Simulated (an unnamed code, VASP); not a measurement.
## Two plane-wave programs on Cs

```
Cs
1.0
     4.91904    0.00000    0.00000
     0.00000    4.91904    0.00000
     0.00000    0.00000    4.91904
Cs
1
Direct
  0.00000 0.00000 0.00000
```

Alike in both runs: task single point; functional LDA; k mesh 8 × 8 × 8; occupations fermi-dirac, width 0.1 eV; no spin polarisation.

```csv
,VASP,unnamed code
version,VASP 6.6.1,unnamed code
potentials or method,"VASP PAW LDA potentials, release 64 (Cs_sv)","plane waves (420 eV) with PAW, scalar-relativistic"
plane-wave cutoff (eV),520,420
valence electrons in the cell,9,9
```

```tsv
	VASP	unnamed code	unnamed code less VASP
pressure (GPa)	-0.2	-0.2	+0.01
```

The unnamed code warns that its potentials were made for another functional, while VASP's fit it. LDA's correlation is that of Perdew and Zunger in VASP and of Perdew and Wang (1992) in the unnamed code.

Spin-orbit coupling is off throughout.

How long it took:

- unnamed code: 1.3 s of wall time on 2 threads of an Arm Neoverse V1.

Each run was timed once on a host shared with other jobs, which can slow it. A run may also have computed things that aren't shown. The unnamed code was a development build.
